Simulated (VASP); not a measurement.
# YbSe2 (Fm-3m) in VASP: further runs, part 2 of 2

VASP 6.6.1. Earlier steps stand in the parts before.

### 4 Single point, PBE, collinear spin (25.87 Å³/atom)

This run uses another cell than the first one, of 25.87 Å³/atom.

INCAR reads:

```
SYSTEM = YbSe2
PREC = Accurate
ENCUT = 520
EDIFF = 1E-6
ISMEAR = 0
SIGMA = 0.05
LREAL = .FALSE.
LASPH = .TRUE.
NELM = 150
ALGO = Normal
ISIF = 2
LWAVE = .FALSE.
LCHARG = .FALSE.
ISPIN = 2
MAGMOM = 0.05 0 0
LORBIT = 11
LMAXMIX = 6
GGA = PE
NBANDS = 29
```

KPOINTS reads:

```
regular mesh
0
G
  10 10 10
  0 0 0
```

POSCAR reads:

```
YbSe2
1.0
    0.0000000000      3.3857225238      3.3857225238
    3.3857225238      0.0000000000      3.3857225238
    3.3857225238      3.3857225238      0.0000000000
Yb Se
1 2
Direct
    0.0000000000      0.0000000000      0.0000000000
    0.2500000000      0.2500000000      0.2500000000
    0.7500000000      0.7500000000      0.7500000000
```

Potentials or basis: VASP PAW PBE potentials, release 64 (Yb, Se).

Run with:

```bash
> cat potpaw_PBE.64/Yb/POTCAR potpaw_PBE.64/Se/POTCAR > POTCAR
> mpirun -np 1 vasp_std > vasp.out
```

OUTCAR:

```text
SYSTEM = YbSe2
   PREC = Accurate
   ENCUT = 520
   EDIFF = 1E-6
   ISMEAR = 0
   LREAL = .FALSE.
   LASPH = .TRUE.
   NELM = 150
   ISIF = 2
   ISPIN = 2
   LORBIT = 11
   GGA = PE

 ion  position               nearest neighbor table
   1  0.000  0.000  0.000-   3 2.93   3 2.93   3 2.93   2 2.93   3 2.93   2 2.93   2 2.93   2 2.93

   2  0.250  0.250  0.250-   1 2.93   1 2.93   1 2.93   1 2.93
   3  0.750  0.750  0.750-   1 2.93   1 2.93   1 2.93   1 2.93

  LATTYP: Found a face centered cubic cell.
 ALAT       =     6.7714450476

  Lattice vectors:

 A1 = (   0.0000000000,   3.3857225238,   3.3857225238)
 A2 = (   3.3857225238,   0.0000000000,   3.3857225238)
 A3 = (   3.3857225238,   3.3857225238,   0.0000000000)

Analysis of symmetry for initial positions (statically):
=====================================================================
[... 1739 lines left out ...]
 [... further k-points ...]

------------------------ aborting loop because EDIFF is reached ----------------------------------------

  FORCE on cell =-STRESS in cart. coord.  units (eV):
  Direction    XX          YY          ZZ          XY          YZ          ZX
  --------------------------------------------------------------------------------------
  -------------------------------------------------------------------------------------
  Total        2.4296904      2.4296904      2.4296904      0.0000000     -0.0000000      0.0000000
  in kB       50.1507511     50.1507511     50.1507511      0.0000000     -0.0000000      0.0000000
  external PRESSURE =      50.1507511 kB  Pullay stress =       0.0000000 kB

 VOLUME and BASIS-vectors are now :
 -----------------------------------------------------------------------------
  energy-cutoff  :      520.00
  volume of cell :       77.62
      direct lattice vectors                 reciprocal lattice vectors
     0.000000000  3.385722524  3.385722524    -0.147678966  0.147678966  0.147678966
     3.385722524  0.000000000  3.385722524     0.147678966 -0.147678966  0.147678966
     3.385722524  3.385722524  0.000000000     0.147678966  0.147678966 -0.147678966

 POSITION                                       TOTAL-FORCE (eV/Angst)
 -----------------------------------------------------------------------------------
      0.00000      0.00000      0.00000         0.000000     -0.000000     -0.000000
      1.69286      1.69286      1.69286         0.000000      0.000000      0.000000
      5.07858      5.07858      5.07858        -0.000000     -0.000000     -0.000000
 -----------------------------------------------------------------------------------
    total drift:                               -0.000000      0.000000      0.000000

  FREE ENERGIE OF THE ION-ELECTRON SYSTEM (eV)
  ---------------------------------------------------
  free  energy   TOTEN  =       -13.8184693337 eV

  energy  without entropy=      -13.8103739604  energy(sigma->0) =      -13.81442165

 total charge

# of ion       s       p       d       f       tot
--------------------------------------------------
    1        2.129   6.032   0.428  13.444  22.034
    2        1.474   2.324   0.020   0.000   3.818
    3        1.474   2.324   0.020   0.000   3.818
--------------------------------------------------
tot          5.077  10.679   0.468  13.444  29.669

 magnetization (x)

# of ion       s       p       d       f       tot
--------------------------------------------------
    1       -0.000  -0.000   0.001   0.020   0.021
    2        0.000   0.005   0.000   0.000   0.005
    3        0.000   0.005   0.000   0.000   0.005
--------------------------------------------------
tot          0.000   0.009   0.001   0.020   0.031
```

stdout:

```text
POSCAR found type information on POSCAR YbSe
 POSCAR found :  2 types and       3 ions
 scaLAPACK will be used
 LDA part: xc-table for (Slater+PW92), standard interpolation
 POSCAR, INCAR and KPOINTS ok, starting setup
 FFT: planning ... GRIDC
 FFT: planning ... GRID_SOFT
 FFT: planning ... GRID
 WAVECAR not read
 entering main loop
```

It took 6.5 min on 1 thread of AMD EPYC 9R45 (Zen 5), shared host; peak memory 0.34 GiB.

What came out:

| Item | Value |
| --- | --- |
| Free energy | -13.8185 eV |
| Pressure | 5.0 GPa |
| Band gap on the k mesh | zero (filled and empty bands overlap) |
| Net moment | 0.04 μB per cell |
| Site moments | Yb +0.02; Se +0.01 μB |
| Valence electrons inside the program's atomic spheres | Yb 22.03; Se 3.82 |

Caveat: the cell stands under pressure; spin-orbit coupling is left out, which moves the levels of the heavy elements. With open d or f shells a metallic result of PBE can be an artefact of self-interaction; +U or a hybrid may open a gap.

### 5 Single point, PBEsol, collinear spin

This run uses another cell than the first one, of 26.40 Å³/atom.

INCAR reads:

```
SYSTEM = YbSe2
  PREC = Accurate
  ENCUT = 520
  EDIFF = 1E-6
  ISMEAR = 0
  SIGMA = 0.05
  LREAL = .FALSE.
  LASPH = .TRUE.
  NELM = 150
  ALGO = Normal
  ISIF = 2
  LWAVE = .FALSE.
  LCHARG = .FALSE.
  ISPIN = 2
  MAGMOM = 0.05 0 0
  LORBIT = 11
  LMAXMIX = 6
  GGA = PS
  NBANDS = 29
```

KPOINTS is that of step 4.

POSCAR reads:

```
YbSe2
1.0
    0.0000000000      3.4085997213      3.4085997213
    3.4085997213      0.0000000000      3.4085997213
    3.4085997213      3.4085997213      0.0000000000
Yb Se
1 2
Direct
    0.0000000000      0.0000000000      0.0000000000
    0.2500000000      0.2500000000      0.2500000000
    0.7500000000      0.7500000000      0.7500000000
```

Potentials or basis: VASP PAW PBE potentials, release 64 (Yb, Se).

Run with:

```bash
> cat potpaw_PBE.64/Yb/POTCAR potpaw_PBE.64/Se/POTCAR > POTCAR
> mpirun -np 1 vasp_std > vasp.out
```

OUTCAR:

```text
SYSTEM = YbSe2
   PREC = Accurate
   ENCUT = 520
   EDIFF = 1E-6
   ISMEAR = 0
   LREAL = .FALSE.
   LASPH = .TRUE.
   NELM = 150
   ISIF = 2
   ISPIN = 2
   LORBIT = 11
   GGA = PS

 ion  position               nearest neighbor table
   1  0.000  0.000  0.000-   3 2.95   3 2.95   3 2.95   2 2.95   3 2.95   2 2.95   2 2.95   2 2.95

   2  0.250  0.250  0.250-   1 2.95   1 2.95   1 2.95   1 2.95
   3  0.750  0.750  0.750-   1 2.95   1 2.95   1 2.95   1 2.95

  LATTYP: Found a face centered cubic cell.
[... 1763 lines left out ...]
  energy-cutoff  :      520.00
  volume of cell :       79.21
      direct lattice vectors                 reciprocal lattice vectors
     0.000000000  3.408599721  3.408599721    -0.146687802  0.146687802  0.146687802
     3.408599721  0.000000000  3.408599721     0.146687802 -0.146687802  0.146687802
     3.408599721  3.408599721  0.000000000     0.146687802  0.146687802 -0.146687802

 POSITION                                       TOTAL-FORCE (eV/Angst)
 -----------------------------------------------------------------------------------
      0.00000      0.00000      0.00000         0.000000     -0.000000      0.000000
      1.70430      1.70430      1.70430        -0.000000     -0.000000     -0.000000
      5.11290      5.11290      5.11290         0.000000      0.000000      0.000000
 -----------------------------------------------------------------------------------
    total drift:                               -0.000000      0.000000      0.000000

  FREE ENERGIE OF THE ION-ELECTRON SYSTEM (eV)
  ---------------------------------------------------
  free  energy   TOTEN  =       -14.9305022419 eV

  energy  without entropy=      -14.9223298930  energy(sigma->0) =      -14.92641607

 total charge

# of ion       s       p       d       f       tot
--------------------------------------------------
    1        2.129   6.023   0.418  13.452  22.023
    2        1.475   2.297   0.019   0.000   3.791
    3        1.475   2.297   0.019   0.000   3.791
--------------------------------------------------
tot          5.079  10.617   0.456  13.452  29.605

 magnetization (x)

# of ion       s       p       d       f       tot
--------------------------------------------------
    1        0.000   0.000  -0.001  -0.017  -0.018
    2       -0.000  -0.003  -0.000   0.000  -0.004
    3       -0.000  -0.003  -0.000   0.000  -0.004
--------------------------------------------------
tot         -0.000  -0.007  -0.001  -0.017  -0.025
```

OSZICAR:

```text
N       E                     dE             d eps       ncg     rms          rms(c)
DAV:   1     0.250628825423E+03    0.25063E+03   -0.12584E+04  8229   0.732E+03
[... 30 lines left out ...]
DAV:  32    -0.149307963609E+02    0.81022E-04   -0.35313E-05  9612   0.162E-01    0.177E+00
DAV:  33    -0.149306911675E+02    0.10519E-03   -0.31475E-05  9263   0.932E-02    0.147E+00
DAV:  34    -0.149305316978E+02    0.15947E-03   -0.20708E-04  8923   0.208E-01    0.632E-01
DAV:  35    -0.149305093760E+02    0.22322E-04   -0.43320E-05  9944   0.133E-01    0.368E-01
DAV:  36    -0.149305068986E+02    0.24774E-05   -0.75174E-06  9146   0.234E-02    0.152E-01
DAV:  37    -0.149305028852E+02    0.40134E-05   -0.16213E-06  4471   0.612E-02    0.764E-02
DAV:  38    -0.149305022419E+02    0.64332E-06   -0.66016E-07  4024   0.402E-02
   1 F= -.14930502E+02 E0= -.14926416E+02  d E =-.817235E-02  mag=    -0.0301
```

Run time: 12 min. Hardware: 1 thread of Oxide Virtual Turin-like, shared host; peak memory 0.34 GiB.

Results:

* Free energy: -14.9305 eV
* Pressure: -2.1 GPa
* Band gap on the k mesh: zero (filled and empty bands overlap)
* Net moment: -0.03 μB per cell
* Valence electrons inside the program's atomic spheres: Yb 22.02; Se 3.79

Caveat: the PAW data sets were made with another functional, which shifts forces and pressure a little; spin-orbit coupling is left out, which moves the levels of the heavy elements.

### 6 Overview

```tsv
level	cell	gap on the mesh (eV)	pressure (GPa)	moment (μB)
PBE	a = 4.730 Å, angles 60.0°, 3 atoms	none	3.8	0.00
PBE	a = 4.755 Å, angles 60.0°, 3 atoms	none	3.9	0.06
PBE	a = 4.788 Å, angles 60.0°, 3 atoms	none	5.0	0.04
PBEsol	a = 4.820 Å, angles 60.0°, 3 atoms	none	-2.1	0.03
```

Alike in all rows: task single point; potentials or basis VASP PAW PBE potentials, release 64 (Yb, Se); spin collinear; k mesh 10 × 10 × 10; cutoff (eV) 520; smearing gaussian 0.05 eV.

Caveats: spin-orbit coupling is left out, which moves the levels of the heavy elements; the cell stands under pressure (at least some runs); the PAW data sets were made with another functional, which shifts forces and pressure a little (at least some runs).

Absolute energies hang on the potentials; compare differences alone.
